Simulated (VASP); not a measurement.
# Rb (Im-3m) in VASP: single point with r2SCAN

Aim: the single point of Rb with r2SCAN.

All numbers are computed with VASP 6.6.1; they aren't measurements. Logs are shortened: lines on timing, memory, paths and dates and some standing lists are left out, and cuts for length are marked.

## 1. The cell of the first run

The structure is cubic, space group Im-3m (No. 229). The conventional cell has a = 5.685 Å, b = 5.685 Å, c = 5.685 Å, α = 90.00°, β = 90.00°, γ = 90.00°.

## 2. Single point, r2SCAN

Contents of POSCAR:

```
Rb
1.0
   -2.8425680228      2.8425680228      2.8425680228
    2.8425680228     -2.8425680228      2.8425680228
    2.8425680228      2.8425680228     -2.8425680228
Rb
1
Direct
    0.0000000000      0.0000000000      0.0000000000
```

Contents of INCAR.step1:

```
SYSTEM = Rb
ALGO = Normal ; EDIFF = 1E-5
ENCUT = 550 ; GGA = PE
GGA_COMPAT = .FALSE. ; ISMEAR = 0
LASPH = .TRUE. ; LCHARG = .FALSE.
LREAL = .FALSE. ; LWAVE = .TRUE.
NBANDS = 10 ; NELM = 120
PREC = Accurate ; SIGMA = 0.05
```

Contents of INCAR.step2:

```
SYSTEM = Rb
ALGO = Normal ; EDIFF = 1E-6
ENCUT = 550 ; GGA_COMPAT = .FALSE.
ISIF = 2 ; ISMEAR = 0
ISTART = 1 ; LASPH = .TRUE.
LCHARG = .FALSE. ; LMIXTAU = .TRUE.
LREAL = .FALSE. ; LWAVE = .FALSE.
METAGGA = R2SCAN ; NBANDS = 10
NELM = 120 ; PREC = Accurate
SIGMA = 0.05
```

Contents of KPOINTS:

```
k-points
0
G
  10 10 10
  0 0 0
```

Potentials or basis: VASP PAW PBE potentials, release 64 (Rb_sv).

Command:

```bash
> cat potpaw_PBE.64/Rb_sv/POTCAR > POTCAR
> cp INCAR.step1 INCAR
> mpirun -np 1 vasp_std > vasp.out
> cp INCAR.step2 INCAR
> mpirun -np 1 vasp_std > vasp.out
```

OUTCAR:

```text
SYSTEM = Rb
   EDIFF = 1E-6
   ENCUT = 550
   ISIF = 2
   ISMEAR = 0
   ISTART = 1
   LASPH = .TRUE.
   LREAL = .FALSE.
   METAGGA = R2SCAN
   NELM = 120
   PREC = Accurate

 ion  position               nearest neighbor table
   1  0.000  0.000  0.000-

  LATTYP: Found a body centered cubic cell.
 ALAT       =     5.6851360456

  Lattice vectors:

 A1 = (  -2.8425680228,   2.8425680228,   2.8425680228)
 A2 = (   2.8425680228,  -2.8425680228,   2.8425680228)
 A3 = (   2.8425680228,   2.8425680228,  -2.8425680228)

Analysis of symmetry for initial positions (statically):
=====================================================================
 Subroutine PRICEL returns:
 Original cell was already a primitive cell.

 Routine SETGRP: Setting up the symmetry group for a
 body centered cubic supercell.

 Subroutine GETGRP returns: Found 48 space group operations
 (whereof 48 operations were pure point group operations)
 out of a pool of 48 trial point group operations.

The static configuration has the point symmetry O_h .

Analysis of symmetry for dynamics (positions and initial velocities):
=====================================================================
 Subroutine PRICEL returns:
 Original cell was already a primitive cell.

 Routine SETGRP: Setting up the symmetry group for a
 body centered cubic supercell.

 Subroutine GETGRP returns: Found 48 space group operations
 (whereof 48 operations were pure point group operations)
 out of a pool of 48 trial point group operations.

The dynamic configuration has the point symmetry O_h .

 Subroutine INISYM returns: Found 48 space group operations
 (whereof 48 operations are pure point group operations),
 and found     1 'primitive' translations

----------------------------------------------------------------------------------------

                                     Primitive cell

  volume of cell :      91.8740

  direct lattice vectors                    reciprocal lattice vectors
    -2.842568023  2.842568023  2.842568023     0.000000000  0.175897286  0.175897286
     2.842568023 -2.842568023  2.842568023     0.175897286  0.000000000  0.175897286
     2.842568023  2.842568023 -2.842568023     0.175897286  0.175897286  0.000000000

  length of vectors
     4.923472239  4.923472239  4.923472239     0.248756327  0.248756327  0.248756327

  position of ions in fractional coordinates (direct lattice)
     0.000000000  0.000000000  0.000000000

  ion indices of the primitive-cell ions
   primitive index   ion index
                 1           1

----------------------------------------------------------------------------------------

 KPOINTS: k-points

Automatic generation of k-mesh.
 Grid dimensions read from file:
 generate k-points for:   10   10   10

 Generating k-lattice:

  Cartesian coordinates                     Fractional coordinates (reciprocal lattice)
     0.000000000  0.017589729  0.017589729     0.100000000  0.000000000  0.000000000
     0.017589729  0.000000000  0.017589729     0.000000000  0.100000000  0.000000000
     0.017589729  0.017589729  0.000000000     0.000000000  0.000000000  0.100000000

  Length of vectors
     0.024875633  0.024875633  0.024875633

  Shift w.r.t. Gamma in fractional coordinates (k-lattice)
     0.000000000  0.000000000  0.000000000

 Subroutine IBZKPT returns following result:
 ===========================================

 Found     47 irreducible k-points:

 Following reciprocal coordinates:
            Coordinates               Weight
  0.000000  0.000000  0.000000      1.000000
  0.100000  0.000000  0.000000     12.000000
  0.200000  0.000000  0.000000     12.000000
  0.300000  0.000000  0.000000     12.000000
  0.400000  0.000000  0.000000     12.000000
  0.500000  0.000000  0.000000      6.000000
[... 16 lines left out ...]
  0.300000  0.300000  0.100000      8.000000
 -0.300000  0.300000  0.100000     24.000000
 [... further k-points ...]
   k-points           NKPTS =     47   k-points in BZ     NKDIM =     47   number of bands    NBANDS=     10
   number of dos      NEDOS =    301   number of ions     NIONS =      1
   total plane-waves  NPLWV =  64000
   dimension x,y,z NGX =    40 NGY =   40 NGZ =   40
   dimension x,y,z NGXF=    80 NGYF=   80 NGZF=   80
   ions per type =               1
   NGX,Y,Z   is equivalent  to a cutoff of  13.51, 13.51, 13.51 a.u.
   NGXF,Y,Z  is equivalent  to a cutoff of  27.01, 27.01, 27.01 a.u.
 SYSTEM =  Rb
   PREC   = accura    normal or accurate (medium, high low for compatibility)
   ISTART =      1    job   : 0-new  1-cont  2-samecut
   ICHARG =      0    charge: 1-file 2-atom 10-const
   ISPIN  =      1    spin polarized calculation?
   LNONCOLLINEAR =      F non collinear calculations
   LSORBIT =      F    spin-orbit coupling
   LASPH  =      T    aspherical Exc in radial PAW
   ENCUT  =  550.0 eV  40.42 Ry    6.36 a.u.   9.41  9.41  9.41*2*pi/ulx,y,z
   NELM   =    120;   NELMIN=  2; NELMDL=  0     # of ELM steps
   EDIFF  = 0.1E-05   stopping-criterion for ELM
   LREAL  =      F    real-space projection
   EDIFFG = 0.1E-04   stopping-criterion for IOM
   NSW    =      0    number of steps for IOM
   IBRION =     -1    ionic relax: 0-MD 1-quasi-New 2-CG
   NFREE  =      0    steps in history (QN), initial steepest desc. (CG)
   ISIF   =      2    stress and relaxation
   ISYM   =      2    0-nonsym 1-usesym 2-fastsym
   POTIM  = 0.5000    time-step for ionic-motion
   TEBEG  =    0.0;   TEEND  =   0.0 temperature during run
   PSTRESS=    0.0 pullay stress
   NELECT =       9.0000    total number of electrons
   NUPDOWN=      -1.0000    fix difference up-down
   EMIN   =  10.00;   EMAX   =-10.00  energy-range for DOS
   EFERMI =   0.00;   METHOD = LEGACY
   ISMEAR =     0;   SIGMA  =   0.05  broadening in eV -4-tet -1-fermi 0-gaus
   EFERMI_NEDOS =   21; number of points for ismear=-14 and -15
   IALGO  =     38    algorithm
   IMIX   =      4    mixing-type and parameters
     AMIX     =   0.40;   BMIX     =  1.00
     AMIX_MAG =   1.60;   BMIX_MAG =  1.00
  volume/ion in A,a.u.               =      91.87       620.00
  Fermi-wavevector in a.u.,A,eV,Ry     =   0.754672  1.426123  7.748920  0.569530
  Thomas-Fermi vector in A             =   1.852392
   LORBIT       =      0    0 simple, 1 ext, 2 COOP (PROOUT), +10 PAW based schemes
   METAGGA = R2SCAN    functional components
   LHFCALC =     F    Hartree Fock is set to
   AEXX    =    0.0000 exact exchange contribution
   IVDW    =     0    specifies the selected vdW correction
   LEPSILON=     F    determine dielectric tensor
   LRPA    =     F    only Hartree local field effects (RPA)
 non-spin polarized calculation
 Gauss-broadening in eV      SIGMA  =   0.05
  energy-cutoff  :      550.00
  volume of cell :       91.87
 maximum number of plane-waves:      2731
 NGX is ok and might be reduce to    40

 number of electron       9.0000000 magnetization

 Free energy of the ion-electron system (eV)
  ---------------------------------------------------
  ext. energy  EPLUGINS =         0.00000000
  ---------------------------------------------------
  free energy    TOTEN  =       -13.91535028 eV

  energy without entropy =      -13.91329987  energy(sigma->0) =      -13.91432507

 E-fermi :   0.0511     XC(G=0):  -5.6996

 val. band max:        0.0490235235   @ k =   0.3000   0.2000   0.0000
 cond. band min:       0.1299840372   @ k =  -0.4000   0.4000   0.2000
 fundamental gap:      0.0809605136
 Fermi energy:         0.0510781664

 k-point     1 :       0.0000    0.0000    0.0000
  band No.  band energies     occupation
      1     -30.0345      2.00000
      2     -13.5246      2.00000
      3     -13.5246      2.00000
      4     -13.5246      2.00000
      5      -2.0301      2.00000
      6       4.1532      0.00000
      7       4.1532      0.00000
      8       4.1532      0.00000
      9       5.1244      0.00000
     10       5.1244      0.00000

 k-point     2 :       0.1000    0.0000    0.0000
  band No.  band energies     occupation
      1     -30.0341      2.00000
      2     -13.5339      2.00000
      3     -13.5276      2.00000
      4     -13.5246      2.00000
      5      -1.9061      2.00000
      6       3.9163      0.00000
      7       3.9636      0.00000
      8       4.2660      0.00000
      9       4.8757      0.00000
     10       5.0609      0.00000

 k-point     3 :       0.2000    0.0000    0.0000
  band No.  band energies     occupation
      1     -30.0330      2.00000
      2     -13.5580      2.00000
      3     -13.5353      2.00000
      4     -13.5247      2.00000
      5      -1.5447      2.00000
      6       3.1614      0.00000
      7       3.5822      0.00000
      8       4.5996      0.00000
      9       4.8756      0.00000
     10       4.9812      0.00000

 k-point     4 :       0.3000    0.0000    0.0000
  band No.  band energies     occupation
      1     -30.0316      2.00000
      2     -13.5873      2.00000
      3     -13.5448      2.00000
      4     -13.5248      2.00000
      5      -0.9776      2.00000
      6       2.2945      0.00000
      7       3.2303      0.00000
      8       4.9960      0.00000
      9       5.0217      0.00000
     10       5.1393      0.00000

 k-point     5 :       0.4000    0.0000    0.0000
  band No.  band energies     occupation
      1     -30.0305      2.00000
      2     -13.6107      2.00000
      3     -13.5525      2.00000
      4     -13.5248      2.00000
      5      -0.2590      2.00000
      6       1.4480      0.00000
      7       2.9988      0.00000
      8       4.9265      0.00000
      9       5.2361      0.00000
     10       5.8573      0.00000

 k-point     6 :       0.5000    0.0000    0.0000
  band No.  band energies     occupation
      1     -30.0301      2.00000
      2     -13.6195      2.00000
      3     -13.5554      2.00000
      4     -13.5249      2.00000
      5       0.4007      0.00000
      6       0.7588      0.00000
      7       2.9190      0.00000
      8       4.8242      0.00000
      9       5.5390      0.00000
     10       5.8005      0.00000
[... 183 lines left out ...]
 k-point    21 :       0.3000    0.2000    0.1000
  band No.  band energies     occupation
      1     -30.0300      2.00000
      2     -13.5994      2.00000
      3     -13.5665      2.00000
      4     -13.5413      2.00000
      5       0.5965      0.00000
      6       1.3303      0.00000
      7       1.9998      0.00000
      8       4.0943      0.00000
      9       5.5952      0.00000
     10       5.8354      0.00000

 k-point    22 :      -0.2000    0.2000    0.1000
  band No.  band energies     occupation
      1     -30.0326      2.00000
      2     -13.5580      2.00000
      3     -13.5384      2.00000
      4     -13.5320      2.00000
      5      -1.4271      2.00000
      6       3.1895      0.00000
      7       3.5762      0.00000
      8       4.0964      0.00000
      9       4.6025      0.00000
     10       5.5532      0.00000

 k-point    23 :       0.3000    0.3000    0.1000
  band No.  band energies     occupation
      1     -30.0298      2.00000
      2     -13.5840      2.00000
      3     -13.5840      2.00000
      4     -13.5442      2.00000
      5       1.2006      0.00000
      6       1.2007      0.00000
      7       1.5251      0.00000
      8       3.8466      0.00000
      9       5.7191      0.00000
     10       5.7191      0.00000

 k-point    24 :      -0.3000    0.3000    0.1000
  band No.  band energies     occupation
      1     -30.0313      2.00000
      2     -13.5860      2.00000
      3     -13.5481      2.00000
      4     -13.5318      2.00000
      5      -0.8672      2.00000
      6       2.3295      0.00000
      7       3.2636      0.00000
      8       4.1627      0.00000
      9       5.1296      0.00000
     10       5.6122      0.00000

 [... further k-points ...]
[... 5 lines left out ...]
  --------------------------------------------------------------------------------------
  -------------------------------------------------------------------------------------
  Total        0.0555874      0.0555874      0.0555874     -0.0000000      0.0000000      0.0000000
  in kB        0.9693815      0.9693815      0.9693815     -0.0000000      0.0000000      0.0000000
  external PRESSURE =       0.9693815 kB  Pullay stress =       0.0000000 kB

 VOLUME and BASIS-vectors are now :
 -----------------------------------------------------------------------------
  energy-cutoff  :      550.00
  volume of cell :       91.87
      direct lattice vectors                 reciprocal lattice vectors
    -2.842568023  2.842568023  2.842568023     0.000000000  0.175897286  0.175897286
     2.842568023 -2.842568023  2.842568023     0.175897286  0.000000000  0.175897286
     2.842568023  2.842568023 -2.842568023     0.175897286  0.175897286  0.000000000

 POSITION                                       TOTAL-FORCE (eV/Angst)
 -----------------------------------------------------------------------------------
      0.00000      0.00000      0.00000        -0.000000      0.000000     -0.000000
 -----------------------------------------------------------------------------------
    total drift:                                0.000000      0.000000     -0.000000

  FREE ENERGIE OF THE ION-ELECTRON SYSTEM (eV)
  ---------------------------------------------------
  free  energy   TOTEN  =       -13.9153502757 eV

  energy  without entropy=      -13.9132998725  energy(sigma->0) =      -13.91432507
```

Wall time 3.9 min (1 thread of Intel Xeon 8481C, shared host); peak memory 0.27 GiB.

Results:

```
Free energy            : -13.9154 eV
Pressure               : 0.1 GPa
Band gap on the k mesh : zero (an odd number of electrons rules out a gap without spin polarisation)
```

Caveat: the PAW data sets were made with another functional, which shifts forces and pressure a little.

The gap in the log of VASP goes by the Fermi energy; the results here count the filled bands.